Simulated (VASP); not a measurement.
# InP (F-43m) in VASP: settings compared

InP is run at these levels: PBE0, PBE; tasks: single point.

Everything below comes from runs of VASP 6.6.1. Logs are shortened: lines on timing, memory, paths and dates and some standing lists are left out, and cuts for length are marked.

## Step 1: The cell of the first run

The structure is cubic, space group F-43m (No. 216). The conventional cell has a = 5.861 Å, b = 5.861 Å, c = 5.861 Å, α = 90.00°, β = 90.00°, γ = 90.00°. Within 3.3 Å of In (site symmetry -43m) lie 4 P at 2.54 Å. P (site symmetry -43m) has 4 In at 2.54 Å within 3.3 Å.

## Step 2: Single point, PBE0

POSCAR

```
InP
1.0
    0.0000000000      2.9305000000      2.9305000000
    2.9305000000      0.0000000000      2.9305000000
    2.9305000000      2.9305000000      0.0000000000
In P
1 1
Direct
    0.0000000000      0.0000000000      0.0000000000
    0.2500000000      0.2500000000      0.2500000000
```

INCAR.step1

```
PREC = Accurate ; ENCUT = 400
EDIFF = 1E-5 ; ISMEAR = 0
SIGMA = 0.01 ; LREAL = F
LASPH = T ; NELM = 120
ALGO = Normal ; ISIF = 2
LWAVE = T ; LCHARG = F
NBANDS = 16 ; GGA = PE
GGA_COMPAT = F
```

INCAR.step2

```
PREC = Accurate ; ENCUT = 400
EDIFF = 1E-6 ; ISMEAR = 0
SIGMA = 0.01 ; LREAL = F
LASPH = T ; NELM = 120
ALGO = Normal ; ISIF = 2
LWAVE = F ; LCHARG = F
GGA = PE ; LHFCALC = T
AEXX = 0.25 ; PRECFOCK = Normal
NBANDS = 16 ; ISTART = 1
GGA_COMPAT = F
```

KPOINTS

```
regular mesh
0
Gamma
  3 3 3
```

Potentials or basis: VASP PAW PBE potentials, release 64 (In_d, P).

Started as:

```sh
$ cat potpaw_PBE.64/In_d/POTCAR potpaw_PBE.64/P/POTCAR > POTCAR
$ cp INCAR.step1 INCAR
$ mpirun -np 1 vasp_std > vasp.out
$ cp INCAR.step2 INCAR
$ mpirun -np 1 vasp_std > vasp.out
```

OUTCAR:

```text
PREC = Accurate
   ENCUT = 400
   EDIFF = 1E-6
   ISMEAR = 0
   LREAL = F
   LASPH = T
   NELM = 120
   ISIF = 2
   GGA = PE
   LHFCALC = T
   AEXX = 0.25
   PRECFOCK = Normal
   ISTART = 1

 ion  position               nearest neighbor table
   1  0.000  0.000  0.000-   2 2.54   2 2.54   2 2.54   2 2.54
   2  0.250  0.250  0.250-   1 2.54   1 2.54   1 2.54   1 2.54

  LATTYP: Found a face centered cubic cell.
 ALAT       =     5.8610000000

  Lattice vectors:

 A1 = (   0.0000000000,   2.9305000000,   2.9305000000)
 A2 = (   2.9305000000,   0.0000000000,   2.9305000000)
 A3 = (   2.9305000000,   2.9305000000,   0.0000000000)

Analysis of symmetry for initial positions (statically):
=====================================================================
 Subroutine PRICEL returns:
 Original cell was already a primitive cell.

 Routine SETGRP: Setting up the symmetry group for a
 face centered cubic supercell.

 Subroutine GETGRP returns: Found 24 space group operations
 (whereof 24 operations were pure point group operations)
 out of a pool of 48 trial point group operations.

The static configuration has the point symmetry T_d .

Analysis of symmetry for dynamics (positions and initial velocities):
=====================================================================
 Subroutine PRICEL returns:
 Original cell was already a primitive cell.

 Routine SETGRP: Setting up the symmetry group for a
 face centered cubic supercell.

 Subroutine GETGRP returns: Found 24 space group operations
 (whereof 24 operations were pure point group operations)
 out of a pool of 48 trial point group operations.

The dynamic configuration has the point symmetry T_d .

 Subroutine INISYM returns: Found 24 space group operations
 (whereof 24 operations are pure point group operations),
 and found     1 'primitive' translations

----------------------------------------------------------------------------------------

                                     Primitive cell

  volume of cell :      50.3333

  direct lattice vectors                    reciprocal lattice vectors
     0.000000000  2.930500000  2.930500000    -0.170619348  0.170619348  0.170619348
     2.930500000  0.000000000  2.930500000     0.170619348 -0.170619348  0.170619348
     2.930500000  2.930500000  0.000000000     0.170619348  0.170619348 -0.170619348

  length of vectors
     4.144352845  4.144352845  4.144352845     0.295521380  0.295521380  0.295521380

  position of ions in fractional coordinates (direct lattice)
[... 67 lines left out ...]
   TEBEG  =    0.0;   TEEND  =   0.0 temperature during run
   PSTRESS=    0.0 pullay stress
   NELECT =      18.0000    total number of electrons
   NUPDOWN=      -1.0000    fix difference up-down
   EMIN   =  10.00;   EMAX   =-10.00  energy-range for DOS
   EFERMI =   0.00;   METHOD = LEGACY
   ISMEAR =     0;   SIGMA  =   0.01  broadening in eV -4-tet -1-fermi 0-gaus
   EFERMI_NEDOS =   21; number of points for ismear=-14 and -15
   IALGO  =     38    algorithm
   IMIX   =      1    mixing-type and parameters
     AMIX     =   0.40;   BMIX     =  1.00
     AMIX_MAG =   1.60;   BMIX_MAG =  1.00
  volume/ion in A,a.u.               =      25.17       169.83
  Fermi-wavevector in a.u.,A,eV,Ry     =   1.162021  2.195901 18.371846  1.350293
  Thomas-Fermi vector in A             =   2.298587
   LORBIT       =      0    0 simple, 1 ext, 2 COOP (PROOUT), +10 PAW based schemes
   GGA     = PE    functional components
   LHFCALC =     T    Hartree Fock is set to
   PRECFOCK=normal    Normal, Fast or Accurate (Low or Medium for compatibility)
   ENCUT4O =  -1.0   cutoff for four orbital integrals eV
   NKREDX  =     1    reduce k-point grid by
   NKREDY  =     1    reduce k-point grid by
   NKREDZ  =     1    reduce k-point grid by
   AEXX    =    0.2500 exact exchange contribution
   HFSCREEN=    0.0000 screening length (either q_TF or 0.3 A-1)
   HFSCREENC=   0.0000 screening length for correlation (either q_TF or 0.3 A-1)
   ENCUTFOCK=  -1.0 apply spherical cutoff to Coloumb kernel
   IVDW    =     0    specifies the selected vdW correction
   LEPSILON=     F    determine dielectric tensor
   LRPA    =     F    only Hartree local field effects (RPA)
 non-spin polarized calculation
 Gauss-broadening in eV      SIGMA  =   0.01
  energy-cutoff  :      400.00
  volume of cell :       50.33
 maximum number of plane-waves:       941
  NGX = 24; NGY = 24; NGZ = 24

 number of electron      17.9999990 magnetization

 Free energy of the ion-electron system (eV)
  ---------------------------------------------------
  ext. energy  EPLUGINS =         0.00000000
  ---------------------------------------------------
  free energy    TOTEN  =       -10.62634455 eV

  energy without entropy =      -10.62634455  energy(sigma->0) =      -10.62634455

 E-fermi :   4.4956     XC(G=0):  -7.3071

 val. band max:        4.4085672586   @ k =   0.0000   0.0000   0.0000
 cond. band min:       6.7831702009   @ k =   0.0000   0.0000   0.0000
 fundamental gap:      2.3746029424
 Fermi energy:         4.4955662317

 k-point     1 :       0.0000    0.0000    0.0000
  band No.  band energies     occupation
      1     -11.5459      2.00000
      2     -11.5459      2.00000
      3     -11.5459      2.00000
      4     -11.3862      2.00000
      5     -11.3862      2.00000
      6      -8.3128      2.00000
[... 53 lines left out ...]
      3     -11.4655      2.00000
      4     -11.4002      2.00000
      5     -11.3748      2.00000
      6      -5.8699      2.00000
[... 8 lines left out ...]
     15      15.4472      0.00000
     16      19.5514      0.00000

------------------------ aborting loop because EDIFF is reached ----------------------------------------

  FORCE on cell =-STRESS in cart. coord.  units (eV):
  Direction    XX          YY          ZZ          XY          YZ          ZX
  --------------------------------------------------------------------------------------
  -------------------------------------------------------------------------------------
  Total        0.5659360      0.5659360      0.5659360     -0.0000000      0.0000000     -0.0000000
  in kB       18.0145222     18.0145222     18.0145222     -0.0000000      0.0000000     -0.0000000
  external PRESSURE =      18.0145222 kB  Pullay stress =       0.0000000 kB

 VOLUME and BASIS-vectors are now :
 -----------------------------------------------------------------------------
  energy-cutoff  :      400.00
  volume of cell :       50.33
      direct lattice vectors                 reciprocal lattice vectors
     0.000000000  2.930500000  2.930500000    -0.170619348  0.170619348  0.170619348
     2.930500000  0.000000000  2.930500000     0.170619348 -0.170619348  0.170619348
     2.930500000  2.930500000  0.000000000     0.170619348  0.170619348 -0.170619348

 POSITION                                       TOTAL-FORCE (eV/Angst)
 -----------------------------------------------------------------------------------
      0.00000      0.00000      0.00000         0.000000      0.000000      0.000000
      1.46525      1.46525      1.46525        -0.000000     -0.000000     -0.000000
 -----------------------------------------------------------------------------------
    total drift:                                0.000122      0.000162      0.000090

  FREE ENERGIE OF THE ION-ELECTRON SYSTEM (eV)
  ---------------------------------------------------
  free  energy   TOTEN  =       -10.6263445482 eV

  energy  without entropy=      -10.6263445482  energy(sigma->0) =      -10.62634455
```

OUTCAR.step1:

```text
PREC = Accurate
   ENCUT = 400
   EDIFF = 1E-5
   ISMEAR = 0
   LREAL = F
   LASPH = T
[... 273 lines left out ...]
 -----------------------------------------------------------------------------------
      0.00000      0.00000      0.00000         0.000000     -0.000000     -0.000000
      1.46525      1.46525      1.46525         0.000000      0.000000      0.000000
 -----------------------------------------------------------------------------------
    total drift:                                0.000000      0.000000     -0.000000

  FREE ENERGIE OF THE ION-ELECTRON SYSTEM (eV)
  ---------------------------------------------------
  free  energy   TOTEN  =        -7.9835204054 eV

  energy  without entropy=       -7.9835204054  energy(sigma->0) =       -7.98352041
```

It took 77 s on 1 thread of Intel Xeon (Emerald Rapids), shared host; peak memory 0.16 GiB.

What came out:

* Free energy: -10.6263 eV
* Pressure: 1.8 GPa
* Band gap on the k mesh: 2.37 eV

Caveat: the k points lie up to 0.62 Å⁻¹ apart; the PAW data sets were made with another functional, which shifts forces and pressure a little; spin-orbit coupling is left out, which moves the levels of the heavy elements.

## Step 3: Single point, PBE

INCAR

```
PREC     = Accurate       # precision mode
ENCUT    = 500            # plane-wave cutoff, eV
EDIFF    = 1E-6           # SCF threshold, eV
ISMEAR   = 0              # smearing method
SIGMA    = 0.01           # smearing width, eV
LREAL    = F              # projectors in reciprocal space
LASPH    = T              # aspherical terms in the spheres
NELM     = 120            # most SCF steps
ALGO     = Normal         # electronic algorithm
ISIF     = 2              # what is computed and relaxed
LWAVE    = F              # write WAVECAR
LCHARG   = F              # write CHGCAR
GGA      = PE             # functional
NBANDS   = 16             # bands
GGA_COMPAT= F
```

KPOINTS is that of step 2.

POSCAR is that of step 2.

Potentials or basis: VASP PAW PBE potentials, release 64 (In_d, P).

Started as:

```sh
$ cat potpaw_PBE.64/In_d/POTCAR potpaw_PBE.64/P/POTCAR > POTCAR
$ mpirun -np 1 vasp_std > vasp.out
```

OUTCAR:

```text
PREC = Accurate
   ENCUT = 500
   EDIFF = 1E-6
   ISMEAR = 0
   LREAL = F
   LASPH = T
   NELM = 120
   ISIF = 2
   GGA = PE

 ion  position               nearest neighbor table
   1  0.000  0.000  0.000-   2 2.54   2 2.54   2 2.54   2 2.54
   2  0.250  0.250  0.250-   1 2.54   1 2.54   1 2.54   1 2.54

  LATTYP: Found a face centered cubic cell.
 ALAT       =     5.8610000000

  Lattice vectors:

 A1 = (   0.0000000000,   2.9305000000,   2.9305000000)
 A2 = (   2.9305000000,   0.0000000000,   2.9305000000)
 A3 = (   2.9305000000,   2.9305000000,   0.0000000000)

Analysis of symmetry for initial positions (statically):
=====================================================================
 Subroutine PRICEL returns:
 Original cell was already a primitive cell.

 Routine SETGRP: Setting up the symmetry group for a
 face centered cubic supercell.

 Subroutine GETGRP returns: Found 24 space group operations
 (whereof 24 operations were pure point group operations)
 out of a pool of 48 trial point group operations.

The static configuration has the point symmetry T_d .

Analysis of symmetry for dynamics (positions and initial velocities):
=====================================================================
 Subroutine PRICEL returns:
 Original cell was already a primitive cell.

 Routine SETGRP: Setting up the symmetry group for a
 face centered cubic supercell.

 Subroutine GETGRP returns: Found 24 space group operations
 (whereof 24 operations were pure point group operations)
 out of a pool of 48 trial point group operations.

The dynamic configuration has the point symmetry T_d .

 Subroutine INISYM returns: Found 24 space group operations
 (whereof 24 operations are pure point group operations),
 and found     1 'primitive' translations

----------------------------------------------------------------------------------------

                                     Primitive cell
[... 88 lines left out ...]
   IMIX   =      4    mixing-type and parameters
     AMIX     =   0.40;   BMIX     =  1.00
     AMIX_MAG =   1.60;   BMIX_MAG =  1.00
  volume/ion in A,a.u.               =      25.17       169.83
  Fermi-wavevector in a.u.,A,eV,Ry     =   1.162021  2.195901 18.371846  1.350293
  Thomas-Fermi vector in A             =   2.298587
   LORBIT       =      0    0 simple, 1 ext, 2 COOP (PROOUT), +10 PAW based schemes
   GGA     = PE    functional components
   LHFCALC =     F    Hartree Fock is set to
   AEXX    =    0.0000 exact exchange contribution
   IVDW    =     0    specifies the selected vdW correction
   LEPSILON=     F    determine dielectric tensor
   LRPA    =     F    only Hartree local field effects (RPA)
 non-spin polarized calculation
 Gauss-broadening in eV      SIGMA  =   0.01
  energy-cutoff  :      500.00
  volume of cell :       50.33
 maximum number of plane-waves:      1283
 NGX is ok and might be reduce to    30

 number of electron      18.0000009 magnetization

 Free energy of the ion-electron system (eV)
  ---------------------------------------------------
  ext. energy  EPLUGINS =         0.00000000
  ---------------------------------------------------
  free energy    TOTEN  =        -7.98359522 eV

  energy without entropy =       -7.98359522  energy(sigma->0) =       -7.98359522

 E-fermi :   5.3806     XC(G=0):  -9.2250

 val. band max:        5.3123295667   @ k =   0.0000   0.0000   0.0000
 cond. band min:       5.9892757686   @ k =   0.0000   0.0000   0.0000
 fundamental gap:      0.6769462020
 Fermi energy:         5.3805742196

 k-point     1 :       0.0000    0.0000    0.0000
  band No.  band energies     occupation
      1      -9.0035      2.00000
      2      -9.0035      2.00000
      3      -9.0035      2.00000
      4      -8.8574      2.00000
      5      -8.8574      2.00000
      6      -6.2197      2.00000
[... 53 lines left out ...]
      3      -8.9250      2.00000
      4      -8.8710      2.00000
      5      -8.8454      2.00000
      6      -3.9685      2.00000
[... 8 lines left out ...]
     15      14.4697      0.00000
     16      18.4248      0.00000

------------------------ aborting loop because EDIFF is reached ----------------------------------------

  FORCE on cell =-STRESS in cart. coord.  units (eV):
  Direction    XX          YY          ZZ          XY          YZ          ZX
  --------------------------------------------------------------------------------------
  -------------------------------------------------------------------------------------
  Total        1.3012889      1.3012889      1.3012889     -0.0000000      0.0000000      0.0000000
  in kB       41.4218167     41.4218167     41.4218167     -0.0000000      0.0000000      0.0000000
  external PRESSURE =      41.4218167 kB  Pullay stress =       0.0000000 kB

 VOLUME and BASIS-vectors are now :
 -----------------------------------------------------------------------------
  energy-cutoff  :      500.00
  volume of cell :       50.33
      direct lattice vectors                 reciprocal lattice vectors
     0.000000000  2.930500000  2.930500000    -0.170619348  0.170619348  0.170619348
     2.930500000  0.000000000  2.930500000     0.170619348 -0.170619348  0.170619348
     2.930500000  2.930500000  0.000000000     0.170619348  0.170619348 -0.170619348

 POSITION                                       TOTAL-FORCE (eV/Angst)
 -----------------------------------------------------------------------------------
      0.00000      0.00000      0.00000        -0.000000     -0.000000     -0.000000
      1.46525      1.46525      1.46525         0.000000      0.000000      0.000000
 -----------------------------------------------------------------------------------
    total drift:                                0.000000      0.000000      0.000000

  FREE ENERGIE OF THE ION-ELECTRON SYSTEM (eV)
  ---------------------------------------------------
  free  energy   TOTEN  =        -7.9835952176 eV

  energy  without entropy=       -7.9835952176  energy(sigma->0) =       -7.98359522
```

OSZICAR:

```text
N       E                     dE             d eps       ncg     rms          rms(c)
DAV:   1     0.103444863725E+03    0.10344E+03   -0.81702E+03   128   0.123E+03
DAV:   2    -0.142464358178E+01   -0.10487E+03   -0.99273E+02   136   0.282E+02
DAV:   3    -0.834219464294E+01   -0.69176E+01   -0.68932E+01   176   0.715E+01
DAV:   4    -0.849365334521E+01   -0.15146E+00   -0.15143E+00   160   0.118E+01
DAV:   5    -0.850234741247E+01   -0.86941E-02   -0.86940E-02   200   0.249E+00    0.580E+00
DAV:   6    -0.801679837909E+01    0.48555E+00   -0.75224E-01   208   0.138E+01    0.355E+00
DAV:   7    -0.797924937556E+01    0.37549E-01   -0.21691E-01   168   0.355E+00    0.133E+00
DAV:   8    -0.798195263150E+01   -0.27033E-02   -0.21300E-02   160   0.170E+00    0.395E-01
DAV:   9    -0.798319389297E+01   -0.12413E-02   -0.18957E-03   128   0.421E-01    0.179E-01
DAV:  10    -0.798347029927E+01   -0.27641E-03   -0.36799E-04   160   0.264E-01    0.125E-01
DAV:  11    -0.798359361505E+01   -0.12332E-03   -0.14738E-04   128   0.108E-01    0.261E-02
DAV:  12    -0.798359461757E+01   -0.10025E-05   -0.14997E-05   176   0.430E-02    0.121E-02
DAV:  13    -0.798359521760E+01   -0.60004E-06   -0.16215E-06   120   0.695E-03
   1 F= -.79835952E+01 E0= -.79835952E+01  d E =-.371979E-23
```

It took 10 s on 1 thread of Intel Xeon (Emerald Rapids), shared host; peak memory 0.16 GiB.

Results:

* Free energy: -7.9836 eV
* Pressure: 4.1 GPa
* Band gap on the k mesh: 0.68 eV

Levels at points of the mesh, in eV from the valence-band top:
| k point | band 5 | band 6 | band 7 | band 8 | band 9 | band 10 | band 11 | band 12 | band 13 | band 14 |
| --- | --- | --- | --- | --- | --- | --- | --- | --- | --- | --- |
| (0.00, 0.00, 0.00) | -14.17 | -11.53 | 0.00 | 0.00 | 0.00 | 0.68 | 4.01 | 4.01 | 4.01 | 8.54 |

Caveat: the k points lie up to 0.62 Å⁻¹ apart; semilocal functionals underestimate gaps, and a narrow one can read as zero; spin-orbit coupling is left out, which moves the levels of the heavy elements.
